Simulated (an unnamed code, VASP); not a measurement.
## Two plane-wave programs on K2S

```
K S
1.0
     0.00000    3.93908    3.93908
     3.93908    0.00000    3.93908
     3.93908    3.93908    0.00000
K S
2 1
Direct
  0.75000 0.75000 0.75000
  0.25000 0.25000 0.25000
  0.00000 0.00000 0.00000
```

Alike in both runs: task relaxation of cell and atoms; functional PBE; k mesh 6 × 6 × 6; occupations gaussian, width 0.02 eV; no spin polarisation.

|  | VASP | unnamed code |
| --- | --- | --- |
| version | VASP 6.6.1 | unnamed code |
| potentials or method | VASP PAW PBE potentials, release 64 (K_sv, S), cutoff 500 eV | scalar-relativistic, plane waves, PAW |
| valence electrons in the cell | 24 | 24 |

|  | VASP | unnamed code | unnamed code less VASP |
| --- | --- | --- | --- |
| gap on the k mesh at the Fermi level, each at its own relaxed structure (eV) | 2.32 | 2.32 | +0.002 |
| relaxed volume (Å³/atom) | 34.66 | 34.65 | -0.014 |
| relaxed cell length with the largest relative difference (Å) | 5.278 | 5.278 | -0.0007 |

Cost of the runs:

|  | VASP | unnamed code |
| --- | --- | --- |
| wall time | not given | 22 s |
| run on | 1 core | 1 thread |
| processor | Intel Xeon Platinum 8488C (Sapphire Rapids) | Arm Neoverse N1 |
| launch command | `mpirun -np 1 vasp_std > vasp.out` | `dft run input.yaml --threads 1 --pin off --max-ram 1331MiB --backend cpu --events-out ev --progress --plain --runs-dir out` |

Each time is that of a single run on a shared host, so it is rough. The unnamed code's time covers its whole relaxation, of 6 steps. The unnamed code was a development build. These times show the scale of the cost.
